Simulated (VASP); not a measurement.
# Cr2Si6Mo (Fmmm) in VASP: a series of runs

Runs on Cr2Si6Mo. Level: PBE. Tasks: single point, relaxation of cell and atoms.

Program: VASP 6.6.1. These are calculated values, not measurements. Logs are shortened: lines on timing, memory, paths and dates and some standing lists are left out, and cuts for length are marked.

## (1) The cell of the first run

It takes space group Fmmm (No. 69, orthorhombic). The conventional cell has a = 4.668 Å, b = 8.108 Å, c = 14.004 Å, α = 90.00°, β = 90.00°, γ = 90.00°. Within 3.6 Å of Cr (site symmetry mm2) lie 10 Si at 2.70 Å and 2 Cr at 3.30 Å and 2 Mo at 3.30 Å. Within 3.6 Å of Si (site symmetry m) lie 9 Si at 2.69 to 3.30 Å and 4 Cr at 2.70 Å and 1 Mo at 2.70 Å. Si (site symmetry m2m) has 9 Si at 2.69 to 3.30 Å and 3 Mo at 2.70 Å and 2 Cr at 2.70 Å within 3.6 Å. Mo (site symmetry mmm) has 10 Si at 2.70 Å and 4 Cr at 3.30 Å within 3.6 Å.

## (2) Single point, PBE, collinear spin, ferromagnetic start

File INCAR:

```
SYSTEM = Cr2Si6Mo
  PREC = Accurate
  ENCUT = 500
  EDIFF = 1E-6
  ISMEAR = 0
  SIGMA = 0.1
  LREAL = .False.
  LASPH = .True.
  NELM = 200
  ALGO = Normal
  ISIF = 2
  LWAVE = .False.
  LCHARG = .False.
  ISPIN = 2
  MAGMOM = -3 -3 0 0 0 0 0 0 0
  LORBIT = 11
  LMAXMIX = 4
  GGA = PE
  NBANDS = 45
  GGA_COMPAT = .False.
```

File KPOINTS:

```
regular mesh
0
Gamma
  4 4 4
  0 0 0
```

File POSCAR:

```
Cr2Si6Mo
1.0
    0.0000000000      4.0542145000      7.0018880000
    2.3339626700      0.0000000000      7.0018880000
    2.3339626700      4.0542145000      0.0000000000
Cr Si Mo
2 6 1
Direct
    0.8333333300      0.8333333300      0.1666666700
    0.1666666700      0.1666666700      0.8333333300
    0.1663333400      0.5003333300      0.4996666700
    0.4996666700      0.8336666600      0.1663333400
    0.8330000000      0.1670000000      0.8330000000
    0.5003333300      0.1663333400      0.8336666600
    0.8336666600      0.4996666700      0.5003333300
    0.1670000000      0.8330000000      0.1670000000
    0.5000000000      0.5000000000      0.5000000000
```

Potentials or basis: VASP PAW PBE potentials, release 64 (Cr_pv, Si, Mo_sv).

Started as:

```
> cat potpaw_PBE.64/Cr_pv/POTCAR potpaw_PBE.64/Si/POTCAR potpaw_PBE.64/Mo_sv/POTCAR > POTCAR
> mpirun -np 1 vasp_std > vasp.out
```

OUTCAR:

```text
SYSTEM = Cr2Si6Mo
   PREC = Accurate
   ENCUT = 500
   EDIFF = 1E-6
   ISMEAR = 0
   LREAL = .False.
   LASPH = .True.
   NELM = 200
   ISIF = 2
   ISPIN = 2
   LORBIT = 11
   GGA = PE

 ion  position               nearest neighbor table
   1  0.833  0.833  0.167-   4 2.70   7 2.70   6 2.70   6 2.70   3 2.70   3 2.70   5 2.70   8 2.70
                             3 2.70   6 2.70   9 3.30   9 3.30
   2  0.167  0.167  0.833-   3 2.70   6 2.70   7 2.70   7 2.70   4 2.70   4 2.70   5 2.70   8 2.70
                             7 2.70   4 2.70   9 3.30   9 3.30
   3  0.166  0.500  0.500-   8 2.69   6 2.69   6 2.69   7 2.69   2 2.70   9 2.70   1 2.70   1 2.70
                             1 2.70   6 2.71
   4  0.500  0.834  0.166-   8 2.69   7 2.69   7 2.69   6 2.69   1 2.70   9 2.70   2 2.70   2 2.70
                             2 2.70   7 2.71
   5  0.833  0.167  0.833-   6 2.69   7 2.69   8 2.69   8 2.69   9 2.70   9 2.70   1 2.70   2 2.70
                             9 2.70   8 2.71
   6  0.500  0.166  0.834-   5 2.69   3 2.69   3 2.69   4 2.69   2 2.70   9 2.70   1 2.70   1 2.70
                             1 2.70   3 2.71
   7  0.834  0.500  0.500-   5 2.69   4 2.69   4 2.69   3 2.69   1 2.70   9 2.70   2 2.70   2 2.70
                             2 2.70   4 2.71
   8  0.167  0.833  0.167-   3 2.69   4 2.69   5 2.69   5 2.69   9 2.70   9 2.70   1 2.70   2 2.70
                             9 2.70   5 2.71
   9  0.500  0.500  0.500-   3 2.70   4 2.70   6 2.70   7 2.70   8 2.70   8 2.70   5 2.70   5 2.70
                             5 2.70   8 2.70   2 3.30   1 3.30   2 3.30   1 3.30

  LATTYP: Found a face centered orthorhombic cell.
 ALAT       =     4.6679253400
 B/A-ratio  =     1.7370519898
 C/A-ratio  =     2.9999999957

  Lattice vectors:

 A1 = (   0.0000000000,   4.0542145000,   7.0018880000)
 A2 = (   2.3339626700,   0.0000000000,   7.0018880000)
 A3 = (   2.3339626700,   4.0542145000,   0.0000000000)

Analysis of symmetry for initial positions (statically):
=====================================================================
 Subroutine PRICEL returns:
 Original cell was already a primitive cell.

 Routine SETGRP: Setting up the symmetry group for a
 face centered orthorhombic supercell.

 Subroutine GETGRP returns: Found  8 space group operations
 (whereof  8 operations were pure point group operations)
 out of a pool of  8 trial point group operations.

The static configuration has the point symmetry D_2h.

Analysis of symmetry for dynamics (positions and initial velocities):
=====================================================================
 Subroutine PRICEL returns:
 Original cell was already a primitive cell.

 Routine SETGRP: Setting up the symmetry group for a
 face centered orthorhombic supercell.

 Subroutine GETGRP returns: Found  8 space group operations
 (whereof  8 operations were pure point group operations)
 out of a pool of  8 trial point group operations.

The dynamic configuration has the point symmetry D_2h.

Analysis of structural, dynamic, and magnetic symmetry:
=====================================================================
 Subroutine PRICEL returns:
 Original cell was already a primitive cell.

 Routine SETGRP: Setting up the symmetry group for a
 face centered orthorhombic supercell.

 Subroutine GETGRP returns: Found  8 space group operations
 (whereof  8 operations were pure point group operations)
 out of a pool of  8 trial point group operations.

The overall configuration has the point symmetry D_2h.

 Subroutine INISYM returns: Found  8 space group operations
 (whereof  8 operations are pure point group operations),
 and found     1 'primitive' translations

----------------------------------------------------------------------------------------

                                     Primitive cell

  volume of cell :     132.5091

  direct lattice vectors                    reciprocal lattice vectors
     0.000000000  4.054214500  7.001888000    -0.214227934  0.123328452  0.071409311
     2.333962670  0.000000000  7.001888000     0.214227934 -0.123328452  0.071409311
     2.333962670  4.054214500  0.000000000     0.214227934  0.123328452 -0.071409311

  length of vectors
     8.090926447  7.380638002  4.678037725     0.257299056  0.257299056  0.257299056

  position of ions in fractional coordinates (direct lattice)
     0.833333330  0.833333330  0.166666670
     0.166666670  0.166666670  0.833333330
     0.166333340  0.500333330  0.499666670
[... 79 lines left out ...]
   LSORBIT =      F    spin-orbit coupling
   LASPH  =      T    aspherical Exc in radial PAW
   ENCUT  =  500.0 eV  36.75 Ry    6.06 a.u.  14.75 13.46  8.53*2*pi/ulx,y,z
   NELM   =    200;   NELMIN=  2; NELMDL= -5     # of ELM steps
   EDIFF  = 0.1E-05   stopping-criterion for ELM
   LREAL  =      F    real-space projection
   EDIFFG = 0.1E-04   stopping-criterion for IOM
   NSW    =      0    number of steps for IOM
   IBRION =     -1    ionic relax: 0-MD 1-quasi-New 2-CG
   NFREE  =      0    steps in history (QN), initial steepest desc. (CG)
   ISIF   =      2    stress and relaxation
   ISYM   =      2    0-nonsym 1-usesym 2-fastsym
   POTIM  = 0.5000    time-step for ionic-motion
   TEBEG  =    0.0;   TEEND  =   0.0 temperature during run
   PSTRESS=    0.0 pullay stress
   NELECT =      62.0000    total number of electrons
   NUPDOWN=      -1.0000    fix difference up-down
   EMIN   =  10.00;   EMAX   =-10.00  energy-range for DOS
   EFERMI =   0.00;   METHOD = LEGACY
   ISMEAR =     0;   SIGMA  =   0.10  broadening in eV -4-tet -1-fermi 0-gaus
   EFERMI_NEDOS =   21; number of points for ismear=-14 and -15
   IALGO  =     38    algorithm
   IMIX   =      4    mixing-type and parameters
     AMIX     =   0.40;   BMIX     =  1.00
     AMIX_MAG =   1.60;   BMIX_MAG =  1.00
  volume/ion in A,a.u.               =      14.72        99.36
  Fermi-wavevector in a.u.,A,eV,Ry     =   1.270935  2.401720 21.977174  1.615277
  Thomas-Fermi vector in A             =   2.403896
   LORBIT       =     11    0 simple, 1 ext, 2 COOP (PROOUT), +10 PAW based schemes
   GGA     = PE    functional components
   LHFCALC =     F    Hartree Fock is set to
   AEXX    =    0.0000 exact exchange contribution
   IVDW    =     0    specifies the selected vdW correction
   LEPSILON=     F    determine dielectric tensor
   LRPA    =     F    only Hartree local field effects (RPA)
 spin polarized calculation
 Gauss-broadening in eV      SIGMA  =   0.10
  energy-cutoff  :      500.00
  volume of cell :      132.51
 maximum number of plane-waves:      3396
 NGX is ok and might be reduce to    60

 number of electron      61.9999992 magnetization      -0.0026542

 number of electron      61.9999992 magnetization       0.0001823

 Free energy of the ion-electron system (eV)
  ---------------------------------------------------
  ext. energy  EPLUGINS =         0.00000000
  ---------------------------------------------------
  free energy    TOTEN  =       -64.36852607 eV

  energy without entropy =      -64.36567100  energy(sigma->0) =      -64.36709854

 E-fermi :   9.6002     XC(G=0): -11.6662

 val. band max:        9.5029284318   @ k =   0.5000   0.2500   0.2500
 cond. band min:       9.6290219670   @ k =   0.0000   0.5000   0.5000
 fundamental gap:      0.1260935352
 Fermi energy:         9.6002498436

 spin component 1

 k-point     1 :       0.0000    0.0000    0.0000
  band No.  band energies     occupation
      1     -51.1621      1.00000
      2     -33.3337      1.00000
      3     -33.3321      1.00000
      4     -33.3182      1.00000
      5     -33.3169      1.00000
      6     -33.2606      1.00000
[... 817 lines left out ...]
     42      14.2895      0.00000
     43      14.4261      0.00000
 Fermi energy:         9.6002498436

 spin component 2

 k-point     1 :       0.0000    0.0000    0.0000
  band No.  band energies     occupation
      1     -51.1620      1.00000
      2     -33.3338      1.00000
      3     -33.3322      1.00000
      4     -33.3183      1.00000
      5     -33.3170      1.00000
      6     -33.2607      1.00000
[... 817 lines left out ...]
     42      14.2896      0.00000
     43      14.4262      0.00000
 [bands above 43 left out]

------------------------ aborting loop because EDIFF is reached ----------------------------------------

  FORCE on cell =-STRESS in cart. coord.  units (eV):
  Direction    XX          YY          ZZ          XY          YZ          ZX
  --------------------------------------------------------------------------------------
  -------------------------------------------------------------------------------------
  Total      -16.9211839    -21.1952091    -16.7662998      0.0000000      0.0000000      0.0000000
  in kB     -204.5952492   -256.2727946   -202.7225338      0.0000000      0.0000000      0.0000000
  external PRESSURE =    -221.1968592 kB  Pullay stress =       0.0000000 kB

 VOLUME and BASIS-vectors are now :
 -----------------------------------------------------------------------------
  energy-cutoff  :      500.00
  volume of cell :      132.51
      direct lattice vectors                 reciprocal lattice vectors
     0.000000000  4.054214500  7.001888000    -0.214227934  0.123328452  0.071409311
     2.333962670  0.000000000  7.001888000     0.214227934 -0.123328452  0.071409311
     2.333962670  4.054214500  0.000000000     0.214227934  0.123328452 -0.071409311

 POSITION                                       TOTAL-FORCE (eV/Angst)
 -----------------------------------------------------------------------------------
      2.33396      4.05421     11.66981         0.000000     -0.000000     -0.048193
      2.33396      4.05421      2.33396         0.000000     -0.000000      0.048193
      2.33396      2.70011      4.66793         0.000000      0.450030     -0.266136
      2.33396      2.70011      9.33585         0.000000      0.450030      0.266136
      2.33396      6.75432      7.00189         0.000000      0.586321     -0.000000
      2.33396      5.40832      4.66793         0.000000     -0.450030     -0.266136
      2.33396      5.40832      9.33585         0.000000     -0.450030      0.266136
      2.33396      1.35411      7.00189         0.000000     -0.586321     -0.000000
      2.33396      4.05421      7.00189         0.000000     -0.000000     -0.000000
 -----------------------------------------------------------------------------------
    total drift:                                0.000000      0.000000      0.000000

  FREE ENERGIE OF THE ION-ELECTRON SYSTEM (eV)
  ---------------------------------------------------
  free  energy   TOTEN  =       -64.3685260723 eV

  energy  without entropy=      -64.3656710042  energy(sigma->0) =      -64.36709854

 total charge

# of ion       s       p       d       tot
------------------------------------------
    1        0.253   6.239   4.199  10.691
    2        0.253   6.239   4.199  10.691
    3        0.754   0.780   0.000   1.534
    4        0.754   0.780   0.000   1.534
    5        0.751   0.798   0.000   1.548
    6        0.754   0.780   0.000   1.534
    7        0.754   0.780   0.000   1.534
    8        0.751   0.798   0.000   1.548
    9        2.261   6.163   4.012  12.437
--------------------------------------------------
tot          7.283  23.356  12.411  43.050

 magnetization (x)

# of ion       s       p       d       tot
------------------------------------------
    1        0.000  -0.000  -0.000  -0.000
    2        0.000  -0.000  -0.000  -0.000
    3       -0.000  -0.000   0.000  -0.000
    4       -0.000  -0.000   0.000  -0.000
    5        0.000   0.000   0.000   0.000
    6       -0.000  -0.000   0.000  -0.000
    7       -0.000  -0.000   0.000  -0.000
    8        0.000   0.000   0.000   0.000
    9        0.000   0.000   0.000   0.000
--------------------------------------------------
tot          0.000   0.000  -0.000  -0.000
```

Run time: 11 min. Hardware: 1 thread of Oxide Virtual Turin-like, shared host; peak memory 0.47 GiB.

What came out:

| Item | Value |
| --- | --- |
| Free energy | -64.3685 eV |
| Pressure | -22.1 GPa |
| Largest force | 0.586 eV/Å |
| Band gap on the k mesh | zero (filled and empty bands overlap) |
| Net moment | 0.00 μB per cell |
| Valence electrons inside the program's atomic spheres | Cr 10.69; Si 1.53, 1.55 (each value once); Mo 12.44 |

Forces on the atoms (eV/Å):
```
Cr   0.000  0.000 -0.048
Cr   0.000  0.000  0.048
Si   0.000  0.450 -0.266
Si   0.000  0.450  0.266
Si   0.000  0.586  0.000
Si   0.000 -0.450 -0.266
Si   0.000 -0.450  0.266
Si   0.000 -0.586  0.000
Mo   0.000  0.000  0.000
```

Caveat: the k points lie up to 0.40 Å⁻¹ apart; the moments typed at the start vanished in this run.

## (3) Relaxation of cell and atoms, PBE

This run uses another cell than the first one, of 12.55 Å³/atom.

File INCAR:

```
SYSTEM = Cr2Si6Mo
PREC = Accurate
ENCUT = 500
EDIFF = 1E-7
ISMEAR = 0
SIGMA = 0.1
LREAL = .FALSE.
LASPH = .TRUE.
NELM = 120
ALGO = Normal
ISIF = 3
LWAVE = .FALSE.
LCHARG = .FALSE.
GGA = PE
IBRION = 2
NSW = 90
EDIFFG = -0.04
GGA_COMPAT = .FALSE.
NELMIN = 4
```

File KPOINTS:

```
Automatic mesh
0
G
  6 6 6
  0 0 0
```

File POSCAR:

```
Cr2Si6Mo
1.0
    0.0000000000      3.8314328448      6.6429377062
    2.2184879928      0.0000000000      6.6429377062
    2.2184879928      3.8314328448      0.0000000000
Cr Si Mo
2 6 1
Direct
    0.8324162304      0.8324162304      0.1675837696
    0.1675837696      0.1675837696      0.8324162304
    0.1665480490      0.4947944356      0.5052055644
    0.5052055644      0.8334519510      0.1665480490
    0.8364105760      0.1635894240      0.8364105760
    0.4947944356      0.1665480490      0.8334519510
    0.8334519510      0.5052055644      0.4947944356
    0.1635894240      0.8364105760      0.1635894240
    0.5000000000      0.5000000000      0.5000000000
```

Potentials or basis: VASP PAW PBE potentials, release 64 (Cr_pv, Si, Mo_sv).

Started as:

```
> cat potpaw_PBE.64/Cr_pv/POTCAR potpaw_PBE.64/Si/POTCAR potpaw_PBE.64/Mo_sv/POTCAR > POTCAR
> mpirun -np 1 vasp_std > vasp.out
```

Wall time 13 min (1 thread of Oxide Virtual Turin-like, shared host); peak memory 0.38 GiB.

The run converged. Its results:

```yaml
Free_energy: -66.0092 eV
Relaxed_volume: 12.52 Å³/atom
Relaxed_cell: a = 7.666 Å, b = 7.001 Å, c = 4.425 Å, α = 80.88°, β = 64.38°, γ = 34.74°
Space_group_after_relaxing_to_0.1_Å: Fmmm (No. 69)
Energy_gained_by_relaxing: 0.0 meV/atom
Ionic_steps: 2
Pressure_after_relaxing: 0.2 GPa
Largest_force_after_relaxing: 0.012 eV/Å
Band_gap_on_the_k_mesh: zero (bands 31 and 32 overlap by 0.54 eV)
```

Forces on the atoms (eV/Å):
```
Cr   0.000  0.000 -0.004
Cr   0.000  0.000  0.004
Si   0.000  0.006 -0.004
Si   0.000  0.006  0.004
Si   0.000 -0.012  0.000
Si   0.000 -0.006 -0.004
Si   0.000 -0.006  0.004
Si   0.000  0.012  0.000
Mo   0.000  0.000  0.000
```

Stress tensor (GPa, compression positive):
```
0.23 0.00 0.00
0.00 0.30 0.00
0.00 0.00 0.11
```

The path:
| step | energy change (eV) | largest force (eV/Å) | pressure (GPa) | volume (Å³) |
| --- | --- | --- | --- | --- |
| 1 | 0.0000 | 0.0449 | -0.16 | 112.93 |
| 2 | -0.0003 | 0.0123 | 0.22 | 112.72 |

Final structure:
```
Cr Si Mo
1.0
     0.00000    3.82999    6.64093
     2.21588    0.00000    6.64093
     2.21588    3.82999    0.00000
Cr Si Mo
2 6 1
Direct
  0.83253 0.83253 0.16747
  0.16747 0.16747 0.83253
  0.16670 0.49450 0.50551
  0.50550 0.83330 0.16670
  0.83669 0.16331 0.83669
  0.49449 0.16670 0.83330
  0.83330 0.50551 0.49450
  0.16331 0.83669 0.16331
  0.50000 0.50000 0.50000
```

Levels at points of the mesh, in eV from the Fermi level:
```tsv
k point	band 28	band 29	band 30	band 31	band 32	band 33	band 34	band 35
(0.00, 0.00, 0.00)	-1.91	-1.84	-1.71	0.13	1.94	2.04	2.07	2.43
(0.50, 0.00, 0.00)	-1.55	-1.45	-1.19	-0.38	1.01	1.21	1.47	1.75
(0.50, 0.50, 0.00)	-1.60	-1.59	-1.36	-1.34	1.35	1.58	1.75	2.00
(0.50, 0.00, 0.50)	-1.44	-0.41	-0.39	-0.36	-0.34	0.22	0.55	0.88
(0.00, 0.50, 0.50)	-0.93	-0.81	-0.49	-0.49	-0.06	0.13	0.90	1.12
```

Caveat: the run has no spin polarisation. Spin polarisation is off, so any magnetic state and its effect on volume and gap are missing.

The gap in the log of VASP goes by the Fermi energy; the results here count the filled bands.